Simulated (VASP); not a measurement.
# Si (P6/mmm) in VASP: single point with LDA

Aim: the single point of Si with LDA.

Program: VASP 6.6.1. These are calculated values, not measurements. Logs are shortened: lines on timing, memory, paths and dates and some standing lists are left out, and cuts for length are marked.

## 1. The cell of the first run

It takes space group P6/mmm (No. 191, hexagonal). The conventional cell has a = 2.621 Å, b = 2.621 Å, c = 2.096 Å, α = 90.00°, β = 90.00°, γ = 120.00°. Si (site symmetry 6/mmm) has 8 Si at 2.10 to 2.62 Å within 2.8 Å.

This isn't the form of Si at room conditions, which is diamond.

## 2. Single point, LDA (strain -0.1500 x Voigt [0, 0, 1, 0, 0, 0])

File INCAR:

```
ALGO = Normal
EDIFF = 1E-6
ENCUT = 500
GGA = CA
GGA_COMPAT = F
ISIF = 2
ISMEAR = 0
LASPH = T
LCHARG = T
LELF = T
LREAL = F
LVHAR = T
LWAVE = F
NBANDS = 8
NELM = 120
PREC = Accurate
SIGMA = 0.15
```

File KPOINTS:

```
k-points
0
Gamma
  24 24 20
```

File POSCAR:

```
Si
1.0
    2.6205428149      0.0000000000      0.0000000000
   -1.3102714075      2.2694566494      0.0000000000
    0.0000000000      0.0000000000      2.0964012315
Si
1
Direct
    0.0000000000      0.0000000000      0.0000000000
```

Potentials or basis: VASP PAW LDA potentials, release 64 (Si).

Launch:

```bash
cat potpaw_LDA.64/Si/POTCAR > POTCAR
mpirun -np 1 vasp_std > vasp.out
```

OUTCAR:

```text
EDIFF = 1E-6
   ENCUT = 500
   GGA = CA
   ISIF = 2
   ISMEAR = 0
   LASPH = T
   LREAL = F
   NELM = 120
   PREC = Accurate

 ion  position               nearest neighbor table
   1  0.000  0.000  0.000-

  LATTYP: Found a hexagonal cell.
 ALAT       =     2.6205428149
 C/A-ratio  =     0.7999873994

  Lattice vectors:

 A1 = (   2.6205428149,   0.0000000000,   0.0000000000)
 A2 = (  -1.3102714075,   2.2694566494,   0.0000000000)
 A3 = (   0.0000000000,   0.0000000000,   2.0964012315)

Analysis of symmetry for initial positions (statically):
=====================================================================
 Subroutine PRICEL returns:
 Original cell was already a primitive cell.

 Routine SETGRP: Setting up the symmetry group for a
 hexagonal supercell.

 Subroutine GETGRP returns: Found 24 space group operations
 (whereof 24 operations were pure point group operations)
 out of a pool of 24 trial point group operations.

The static configuration has the point symmetry D_6h.

Analysis of symmetry for dynamics (positions and initial velocities):
=====================================================================
 Subroutine PRICEL returns:
 Original cell was already a primitive cell.

 Routine SETGRP: Setting up the symmetry group for a
 hexagonal supercell.

 Subroutine GETGRP returns: Found 24 space group operations
 (whereof 24 operations were pure point group operations)
 out of a pool of 24 trial point group operations.

The dynamic configuration has the point symmetry D_6h.

 Subroutine INISYM returns: Found 24 space group operations
 (whereof 24 operations are pure point group operations),
 and found     1 'primitive' translations

----------------------------------------------------------------------------------------

                                     Primitive cell

  volume of cell :      12.4677

  direct lattice vectors                    reciprocal lattice vectors
     2.620542815  0.000000000  0.000000000     0.381600329  0.220317053  0.000000000
    -1.310271407  2.269456649  0.000000000     0.000000000  0.440634105  0.000000000
     0.000000000  0.000000000  2.096401231     0.000000000  0.000000000  0.477007924

  length of vectors
     2.620542815  2.620542815  2.096401231     0.440634105  0.440634105  0.477007924

  position of ions in fractional coordinates (direct lattice)
     0.000000000  0.000000000  0.000000000

  ion indices of the primitive-cell ions
   primitive index   ion index
                 1           1

----------------------------------------------------------------------------------------

 KPOINTS: k-points

Automatic generation of k-mesh.
 Grid dimensions read from file:
 generate k-points for:   24   24   20

 Generating k-lattice:

  Cartesian coordinates                     Fractional coordinates (reciprocal lattice)
     0.015900014  0.009179877  0.000000000     0.041666667  0.000000000  0.000000000
     0.000000000  0.018359754  0.000000000     0.000000000  0.041666667  0.000000000
     0.000000000  0.000000000  0.023850396     0.000000000  0.000000000  0.050000000

  Length of vectors
     0.018359754  0.018359754  0.023850396

  Shift w.r.t. Gamma in fractional coordinates (k-lattice)
     0.000000000  0.000000000  0.000000000

 Subroutine IBZKPT returns following result:
 ===========================================

 Found    671 irreducible k-points:

 Following reciprocal coordinates:
            Coordinates               Weight
  0.000000  0.000000  0.000000      1.000000
  0.041667 -0.000000  0.000000      6.000000
  0.083333  0.000000  0.000000      6.000000
  0.125000  0.000000  0.000000      6.000000
  0.166667  0.000000  0.000000      6.000000
  0.208333  0.000000  0.000000      6.000000
[... 16 lines left out ...]
  0.416667  0.041667  0.000000     12.000000
  0.458333  0.041667  0.000000     12.000000
 [... further k-points ...]
   k-points           NKPTS =    671   k-points in BZ     NKDIM =    671   number of bands    NBANDS=      8
   number of dos      NEDOS =    301   number of ions     NIONS =      1
   total plane-waves  NPLWV =   6400
   dimension x,y,z NGX =    20 NGY =   20 NGZ =   16
   dimension x,y,z NGXF=    40 NGYF=   40 NGZF=   32
   ions per type =               1
   NGX,Y,Z   is equivalent  to a cutoff of  12.69, 12.69, 12.69 a.u.
   NGXF,Y,Z  is equivalent  to a cutoff of  25.38, 25.38, 25.38 a.u.
 SYSTEM =  unknown system
   PREC   = accura    normal or accurate (medium, high low for compatibility)
   ISTART =      0    job   : 0-new  1-cont  2-samecut
   ICHARG =      2    charge: 1-file 2-atom 10-const
   ISPIN  =      1    spin polarized calculation?
   LNONCOLLINEAR =      F non collinear calculations
   LSORBIT =      F    spin-orbit coupling
   LASPH  =      T    aspherical Exc in radial PAW
   ENCUT  =  500.0 eV  36.75 Ry    6.06 a.u.   4.78  4.78  3.82*2*pi/ulx,y,z
   NELM   =    120;   NELMIN=  2; NELMDL= -5     # of ELM steps
   EDIFF  = 0.1E-05   stopping-criterion for ELM
   LREAL  =      F    real-space projection
   EDIFFG = 0.1E-04   stopping-criterion for IOM
   NSW    =      0    number of steps for IOM
   IBRION =     -1    ionic relax: 0-MD 1-quasi-New 2-CG
   NFREE  =      0    steps in history (QN), initial steepest desc. (CG)
   ISIF   =      2    stress and relaxation
   ISYM   =      2    0-nonsym 1-usesym 2-fastsym
   POTIM  = 0.5000    time-step for ionic-motion
   TEBEG  =    0.0;   TEEND  =   0.0 temperature during run
   PSTRESS=    0.0 pullay stress
   NELECT =       4.0000    total number of electrons
   NUPDOWN=      -1.0000    fix difference up-down
   EMIN   =  10.00;   EMAX   =-10.00  energy-range for DOS
   EFERMI =   0.00;   METHOD = LEGACY
   ISMEAR =     0;   SIGMA  =   0.15  broadening in eV -4-tet -1-fermi 0-gaus
   EFERMI_NEDOS =   21; number of points for ismear=-14 and -15
   IALGO  =     38    algorithm
   IMIX   =      4    mixing-type and parameters
     AMIX     =   0.40;   BMIX     =  1.00
     AMIX_MAG =   1.60;   BMIX_MAG =  1.00
  volume/ion in A,a.u.               =      12.47        84.14
  Fermi-wavevector in a.u.,A,eV,Ry     =   1.120725  2.117863 17.089245  1.256024
  Thomas-Fermi vector in A             =   2.257373
   LORBIT       =      0    0 simple, 1 ext, 2 COOP (PROOUT), +10 PAW based schemes
   GGA     = CA    functional components
   LHFCALC =     F    Hartree Fock is set to
   AEXX    =    0.0000 exact exchange contribution
   IVDW    =     0    specifies the selected vdW correction
   LEPSILON=     F    determine dielectric tensor
   LRPA    =     F    only Hartree local field effects (RPA)
 non-spin polarized calculation
 Gauss-broadening in eV      SIGMA  =   0.15
  energy-cutoff  :      500.00
  volume of cell :       12.47
 maximum number of plane-waves:       330
 NGX is ok and might be reduce to    20

 number of electron       4.0000000 magnetization

 Free energy of the ion-electron system (eV)
  ---------------------------------------------------
  ext. energy  EPLUGINS =         0.00000000
  ---------------------------------------------------
  free energy    TOTEN  =        -5.21811027 eV

  energy without entropy =       -5.21477223  energy(sigma->0) =       -5.21644125

 E-fermi :  11.8207     XC(G=0): -11.7922

 val. band max:       11.8182843744   @ k =   0.2083   0.1667   0.0500
 cond. band min:      11.8221838241   @ k =   0.1667   0.0000   0.3000
 fundamental gap:      0.0038994497
 Fermi energy:        11.8206608195

 k-point     1 :       0.0000    0.0000    0.0000
  band No.  band energies     occupation
      1      -3.7183      2.00000
      2      20.2359      0.00000
      3      20.5013      0.00000
      4      20.5013      0.00000
      5      22.8582      0.00000
      6      22.8582      0.00000
      7      27.5149      0.00000
      8      28.4937      0.00000

 k-point     2 :       0.0417   -0.0000    0.0000
  band No.  band energies     occupation
      1      -3.6700      2.00000
      2      19.1274      0.00000
      3      20.1635      0.00000
      4      21.1314      0.00000
      5      22.9083      0.00000
      6      23.2805      0.00000
      7      27.5525      0.00000
      8      29.0258      0.00000

 k-point     3 :       0.0833    0.0000    0.0000
  band No.  band energies     occupation
      1      -3.5251      2.00000
      2      17.6802      0.00000
      3      19.4937      0.00000
      4      20.9958      0.00000
      5      23.4565      0.00000
      6      24.2042      0.00000
      7      27.6652      0.00000
      8      30.3687      0.00000

 k-point     4 :       0.1250    0.0000    0.0000
  band No.  band energies     occupation
      1      -3.2839      2.00000
      2      16.1148      0.00000
      3      18.7833      0.00000
      4      20.4104      0.00000
      5      24.3261      0.00000
      6      25.3362      0.00000
      7      27.8528      0.00000
      8      32.1454      0.00000

 k-point     5 :       0.1667    0.0000    0.0000
  band No.  band energies     occupation
      1      -2.9470      2.00000
      2      14.5034      0.00000
      3      18.1137      0.00000
      4      19.7649      0.00000
      5      25.2550      0.00000
      6      26.5929      0.00000
      7      28.1153      0.00000
      8      34.0997      0.00000
[... 177 lines left out ...]
 k-point    22 :       0.3750    0.0417    0.0000
  band No.  band energies     occupation
      1       0.5950      2.00000
      2       6.3182      2.00000
      3      14.8340      0.00000
      4      18.3114      0.00000
      5      30.1315      0.00000
      6      30.8747      0.00000
      7      34.5817      0.00000
      8      35.3361      0.00000

 k-point    23 :       0.4167    0.0417    0.0000
  band No.  band energies     occupation
      1       1.4952      2.00000
      2       5.0785      2.00000
      3      14.6620      0.00000
      4      18.1445      0.00000
      5      30.8277      0.00000
      6      31.5652      0.00000
      7      34.4124      0.00000
      8      35.8474      0.00000

 k-point    24 :       0.4583    0.0417    0.0000
  band No.  band energies     occupation
      1       2.3591      2.00000
      2       4.0444      2.00000
      3      14.5761      0.00000
      4      18.0608      0.00000
      5      31.2366      0.00000
      6      32.2002      0.00000
      7      33.6590      0.00000
      8      36.6422      0.00000

 [... further k-points ...]

------------------------ aborting loop because EDIFF is reached ----------------------------------------

  FORCE on cell =-STRESS in cart. coord.  units (eV):
  Direction    XX          YY          ZZ          XY          YZ          ZX
  --------------------------------------------------------------------------------------
  -------------------------------------------------------------------------------------
  Total        0.5715030      0.5715030      8.1311713     -0.0000000      0.0000000      0.0000000
  in kB       73.4415059     73.4415059   1044.9033853     -0.0000000      0.0000000      0.0000000
  external PRESSURE =     397.2621324 kB  Pullay stress =       0.0000000 kB

 VOLUME and BASIS-vectors are now :
 -----------------------------------------------------------------------------
  energy-cutoff  :      500.00
  volume of cell :       12.47
      direct lattice vectors                 reciprocal lattice vectors
     2.620542815  0.000000000  0.000000000     0.381600329  0.220317053  0.000000000
    -1.310271407  2.269456649  0.000000000     0.000000000  0.440634105  0.000000000
     0.000000000  0.000000000  2.096401231     0.000000000  0.000000000  0.477007924

 POSITION                                       TOTAL-FORCE (eV/Angst)
 -----------------------------------------------------------------------------------
      0.00000      0.00000      0.00000         0.000000      0.000000      0.000000
 -----------------------------------------------------------------------------------
    total drift:                                0.000000      0.000000     -0.000000

  FREE ENERGIE OF THE ION-ELECTRON SYSTEM (eV)
  ---------------------------------------------------
  free  energy   TOTEN  =        -5.2181102680 eV

  energy  without entropy=       -5.2147722305  energy(sigma->0) =       -5.21644125
```

It took 48 s on 1 thread of Intel Xeon 8481C, shared host; peak memory 0.15 GiB.

Results:

```
Free energy            : -5.2181 eV
Pressure               : 39.7 GPa
Band gap on the k mesh : zero (bands 2 and 3 overlap by 14.23 eV)
```

Stress tensor (GPa, compression positive):
```
  7.34   0.00   0.00
  0.00   7.34   0.00
  0.00   0.00 104.49
```

Caveat: the cell differs from its parent crystal (strain -0.1500 x Voigt [0, 0, 1, 0, 0, 0]); the stress differs along the axes, from 7 to 104 GPa.
